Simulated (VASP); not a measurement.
# Sn (Fd-3m) in VASP: a series of runs, part 2 of 2

VASP 6.6.1. The steps go on from the part before.

### Step 3. Single point, r2SCAN

Input file POSCAR:

```
Sn
1.0
    0.0000000000      3.2701710812      3.2701710812
    3.2701710812      0.0000000000      3.2701710812
    3.2701710812      3.2701710812      0.0000000000
Sn
2
Direct
    0.0000000000      0.0000000000      0.0000000000
    0.2500000000      0.2500000000      0.2500000000
```

Input file INCAR.step1:

```
PREC     = Accurate       # precision mode
ENCUT    = 520            # plane-wave cutoff, eV
ISMEAR   = 0              # smearing method
SIGMA    = 0.1            # smearing width, eV
LREAL    = False          # projectors in reciprocal space
LASPH    = True           # aspherical terms in the spheres
NELM     = 60             # most SCF steps
NBANDS   = 21             # bands
GGA      = PE             # functional
ALGO     = Normal         # electronic algorithm
EDIFF    = 1E-4           # SCF threshold, eV
LWAVE    = True           # write WAVECAR
LCHARG   = False          # write CHGCAR
```

Input file INCAR.step2:

```
PREC     = Accurate       # precision mode
ENCUT    = 520            # plane-wave cutoff, eV
EDIFF    = 1E-6           # SCF threshold, eV
ISMEAR   = 0              # smearing method
SIGMA    = 0.1            # smearing width, eV
LREAL    = False          # projectors in reciprocal space
LASPH    = True           # aspherical terms in the spheres
NELM     = 60             # most SCF steps
ALGO     = Normal         # electronic algorithm
ISIF     = 2              # what is computed and relaxed
LWAVE    = False          # write WAVECAR
LCHARG   = True           # write CHGCAR
METAGGA  = R2SCAN         # meta-GGA
LMIXTAU  = True         
LELF     = True           # ELF
LVHAR    = True         
NBANDS   = 21             # bands
ISTART   = 1
```

Input file KPOINTS:

```
regular mesh
0
Gamma
  12 12 12
```

Potentials or basis: VASP PAW PBE potentials, release 64 (Sn_d).

The run is started by

```sh
> cat potpaw_PBE.64/Sn_d/POTCAR > POTCAR
> cp INCAR.step1 INCAR
> mpirun -np 1 vasp_std > vasp.out
> cp INCAR.step2 INCAR
> mpirun -np 1 vasp_std > vasp.out
```

OUTCAR:

```text
PREC = Accurate
   ENCUT = 520
   EDIFF = 1E-6
   ISMEAR = 0
   LREAL = False
   LASPH = True
   NELM = 60
   ISIF = 2
   METAGGA = R2SCAN
   ISTART = 1

 ion  position               nearest neighbor table
   1  0.000  0.000  0.000-   2 2.83   2 2.83   2 2.83   2 2.83
   2  0.250  0.250  0.250-   1 2.83   1 2.83   1 2.83   1 2.83

  LATTYP: Found a face centered cubic cell.
 ALAT       =     6.5403421624

  Lattice vectors:

 A1 = (   0.0000000000,   3.2701710812,   3.2701710812)
 A2 = (   3.2701710812,   0.0000000000,   3.2701710812)
 A3 = (   3.2701710812,   3.2701710812,   0.0000000000)

Analysis of symmetry for initial positions (statically):
=====================================================================
 Subroutine PRICEL returns:
 Original cell was already a primitive cell.

 Routine SETGRP: Setting up the symmetry group for a
 face centered cubic supercell.

 Subroutine GETGRP returns: Found 48 space group operations
 (whereof 24 operations were pure point group operations)
 out of a pool of 48 trial point group operations.

The static configuration has the point symmetry T_d .
 The point group associated with its full space group is O_h .

Analysis of symmetry for dynamics (positions and initial velocities):
=====================================================================
 Subroutine PRICEL returns:
 Original cell was already a primitive cell.

 Routine SETGRP: Setting up the symmetry group for a
 face centered cubic supercell.

 Subroutine GETGRP returns: Found 48 space group operations
 (whereof 24 operations were pure point group operations)
 out of a pool of 48 trial point group operations.

The dynamic configuration has the point symmetry T_d .
 The point group associated with its full space group is O_h .

 Subroutine INISYM returns: Found 48 space group operations
 (whereof 24 operations are pure point group operations),
 and found     1 'primitive' translations

----------------------------------------------------------------------------------------

                                     Primitive cell

  volume of cell :      69.9425

  direct lattice vectors                    reciprocal lattice vectors
     0.000000000  3.270171081  3.270171081    -0.152897199  0.152897199  0.152897199
     3.270171081  0.000000000  3.270171081     0.152897199 -0.152897199  0.152897199
     3.270171081  3.270171081  0.000000000     0.152897199  0.152897199 -0.152897199

  length of vectors
     4.624720294  4.624720294  4.624720294     0.264825718  0.264825718  0.264825718

  position of ions in fractional coordinates (direct lattice)
     0.000000000  0.000000000  0.000000000
     0.250000000  0.250000000  0.250000000

  ion indices of the primitive-cell ions
   primitive index   ion index
                 1           1
                 2           2

----------------------------------------------------------------------------------------

 KPOINTS: regular mesh

Automatic generation of k-mesh.
 Grid dimensions read from file:
 generate k-points for:   12   12   12

 Generating k-lattice:

  Cartesian coordinates                     Fractional coordinates (reciprocal lattice)
    -0.012741433  0.012741433  0.012741433     0.083333333  0.000000000  0.000000000
     0.012741433 -0.012741433  0.012741433     0.000000000  0.083333333  0.000000000
     0.012741433  0.012741433 -0.012741433     0.000000000  0.000000000  0.083333333

  Length of vectors
     0.022068810  0.022068810  0.022068810

  Shift w.r.t. Gamma in fractional coordinates (k-lattice)
     0.000000000  0.000000000  0.000000000

 Subroutine IBZKPT returns following result:
 ===========================================

 Found     72 irreducible k-points:

 Following reciprocal coordinates:
            Coordinates               Weight
  0.000000  0.000000  0.000000      1.000000
  0.083333  0.000000  0.000000      8.000000
  0.166667  0.000000  0.000000      8.000000
  0.250000  0.000000  0.000000      8.000000
  0.333333  0.000000  0.000000      8.000000
  0.416667  0.000000  0.000000      8.000000
[... 16 lines left out ...]
  0.500000  0.166667  0.000000     24.000000
 -0.416667  0.166667  0.000000     24.000000
 [... further k-points ...]
   k-points           NKPTS =     72   k-points in BZ     NKDIM =     72   number of bands    NBANDS=     21
   number of dos      NEDOS =    301   number of ions     NIONS =      2
   total plane-waves  NPLWV =  46656
   dimension x,y,z NGX =    36 NGY =   36 NGZ =   36
   dimension x,y,z NGXF=    72 NGYF=   72 NGZF=   72
   ions per type =               2
   NGX,Y,Z   is equivalent  to a cutoff of  12.94, 12.94, 12.94 a.u.
   NGXF,Y,Z  is equivalent  to a cutoff of  25.88, 25.88, 25.88 a.u.
 SYSTEM =  unknown system
   PREC   = accura    normal or accurate (medium, high low for compatibility)
   ISTART =      1    job   : 0-new  1-cont  2-samecut
   ICHARG =      0    charge: 1-file 2-atom 10-const
   ISPIN  =      1    spin polarized calculation?
   LNONCOLLINEAR =      F non collinear calculations
   LSORBIT =      F    spin-orbit coupling
   LASPH  =      T    aspherical Exc in radial PAW
   ENCUT  =  520.0 eV  38.22 Ry    6.18 a.u.   8.60  8.60  8.60*2*pi/ulx,y,z
   NELM   =     60;   NELMIN=  2; NELMDL=  0     # of ELM steps
   EDIFF  = 0.1E-05   stopping-criterion for ELM
   LREAL  =      F    real-space projection
   EDIFFG = 0.1E-04   stopping-criterion for IOM
   NSW    =      0    number of steps for IOM
   IBRION =     -1    ionic relax: 0-MD 1-quasi-New 2-CG
   NFREE  =      0    steps in history (QN), initial steepest desc. (CG)
   ISIF   =      2    stress and relaxation
   ISYM   =      2    0-nonsym 1-usesym 2-fastsym
   POTIM  = 0.5000    time-step for ionic-motion
   TEBEG  =    0.0;   TEEND  =   0.0 temperature during run
   PSTRESS=    0.0 pullay stress
   NELECT =      28.0000    total number of electrons
   NUPDOWN=      -1.0000    fix difference up-down
   EMIN   =  10.00;   EMAX   =-10.00  energy-range for DOS
   EFERMI =   0.00;   METHOD = LEGACY
   ISMEAR =     0;   SIGMA  =   0.10  broadening in eV -4-tet -1-fermi 0-gaus
   EFERMI_NEDOS =   21; number of points for ismear=-14 and -15
   IALGO  =     38    algorithm
   IMIX   =      4    mixing-type and parameters
     AMIX     =   0.40;   BMIX     =  1.00
     AMIX_MAG =   1.60;   BMIX_MAG =  1.00
  volume/ion in A,a.u.               =      34.97       236.00
  Fermi-wavevector in a.u.,A,eV,Ry     =   1.206555  2.280058 19.807013  1.455774
  Thomas-Fermi vector in A             =   2.342219
   LORBIT       =      0    0 simple, 1 ext, 2 COOP (PROOUT), +10 PAW based schemes
   METAGGA = R2SCAN    functional components
   LHFCALC =     F    Hartree Fock is set to
   AEXX    =    0.0000 exact exchange contribution
   IVDW    =     0    specifies the selected vdW correction
   LEPSILON=     F    determine dielectric tensor
   LRPA    =     F    only Hartree local field effects (RPA)
 non-spin polarized calculation
 Gauss-broadening in eV      SIGMA  =   0.10
  energy-cutoff  :      520.00
  volume of cell :       69.94
 maximum number of plane-waves:      1900
   NGX = 17   NGY = 17   NGZ = 17

 number of electron      27.9999986 magnetization

 Free energy of the ion-electron system (eV)
  ---------------------------------------------------
  ext. energy  EPLUGINS =         0.00000000
  ---------------------------------------------------
  free energy    TOTEN  =       -49.49395925 eV

  energy without entropy =      -49.49364613  energy(sigma->0) =      -49.49380269

 E-fermi :   5.3423     XC(G=0):  -9.4818

 val. band max:        5.3370387668   @ k =   0.0000   0.0000   0.0000
 cond. band min:       5.4220480522   @ k =   0.5000   0.0000   0.0000
 fundamental gap:      0.0850092854
 Fermi energy:         5.3422716345

 k-point     1 :       0.0000    0.0000    0.0000
  band No.  band energies     occupation
      1     -17.0255      2.00000
      2     -17.0255      2.00000
      3     -17.0255      2.00000
      4     -16.9621      2.00000
      5     -16.9621      2.00000
      6     -16.6576      2.00000
[... 13 lines left out ...]
     20      13.5390      0.00000
     21      13.5390      0.00000

 k-point     2 :       0.0833    0.0000    0.0000
  band No.  band energies     occupation
      1     -17.0310      2.00000
      2     -17.0310      2.00000
      3     -17.0238      2.00000
      4     -16.9546      2.00000
      5     -16.9546      2.00000
      6     -16.6681      2.00000
[... 520 lines left out ...]
 k-point    24 :      -0.4167    0.1667    0.0000
  band No.  band energies     occupation
      1     -17.0853      2.00000
      2     -17.0699      2.00000
      3     -16.9656      2.00000
      4     -16.8843      2.00000
      5     -16.8741      2.00000
      6     -16.7445      2.00000
[... 13 lines left out ...]
     20      13.4958      0.00000
     21      13.7817      0.00000

 [... further k-points ...]
[... 5 lines left out ...]
  --------------------------------------------------------------------------------------
  -------------------------------------------------------------------------------------
  Total        0.2090604      0.2090604      0.2090604     -0.0000000      0.0000000     -0.0000000
  in kB        4.7889560      4.7889560      4.7889560     -0.0000000      0.0000000     -0.0000000
  external PRESSURE =       4.7889560 kB  Pullay stress =       0.0000000 kB

 VOLUME and BASIS-vectors are now :
 -----------------------------------------------------------------------------
  energy-cutoff  :      520.00
  volume of cell :       69.94
      direct lattice vectors                 reciprocal lattice vectors
     0.000000000  3.270171081  3.270171081    -0.152897199  0.152897199  0.152897199
     3.270171081  0.000000000  3.270171081     0.152897199 -0.152897199  0.152897199
     3.270171081  3.270171081  0.000000000     0.152897199  0.152897199 -0.152897199

 POSITION                                       TOTAL-FORCE (eV/Angst)
 -----------------------------------------------------------------------------------
      0.00000      0.00000      0.00000        -0.000000     -0.000000      0.000000
      1.63509      1.63509      1.63509         0.000000      0.000000     -0.000000
 -----------------------------------------------------------------------------------
    total drift:                                0.000000      0.000000      0.000000

  FREE ENERGIE OF THE ION-ELECTRON SYSTEM (eV)
  ---------------------------------------------------
  free  energy   TOTEN  =       -49.4939592465 eV

  energy  without entropy=      -49.4936461250  energy(sigma->0) =      -49.49380269
```

Run time: 4.2 min. Hardware: 1 thread of Intel Xeon (Emerald Rapids), shared host; peak memory 0.26 GiB.

Results:

```
Free energy            : -49.4940 eV
Pressure               : 0.5 GPa
Band gap on the k mesh : zero (filled and empty bands touch)
```

Levels at points of the mesh, in eV from the Fermi level:
| k point | band 11 | band 12 | band 13 | band 14 | band 15 | band 16 | band 17 | band 18 |
| --- | --- | --- | --- | --- | --- | --- | --- | --- |
| (0.00, 0.00, 0.00) | -10.98 | -0.54 | -0.01 | -0.01 | -0.01 | 2.21 | 2.21 | 2.21 |
| (0.50, 0.00, 0.00) | -9.31 | -6.51 | -1.24 | -1.24 | 0.08 | 3.35 | 3.35 | 5.95 |
| (0.50, 0.50, 0.00) | -7.79 | -7.79 | -2.61 | -2.61 | 0.93 | 0.93 | 8.00 | 8.00 |

Caveat: the PAW data sets were made with another functional, which shifts forces and pressure a little; spin-orbit coupling is left out, which moves the levels of the heavy elements.

The gap in the log of VASP goes by the Fermi energy; the results here count the filled bands.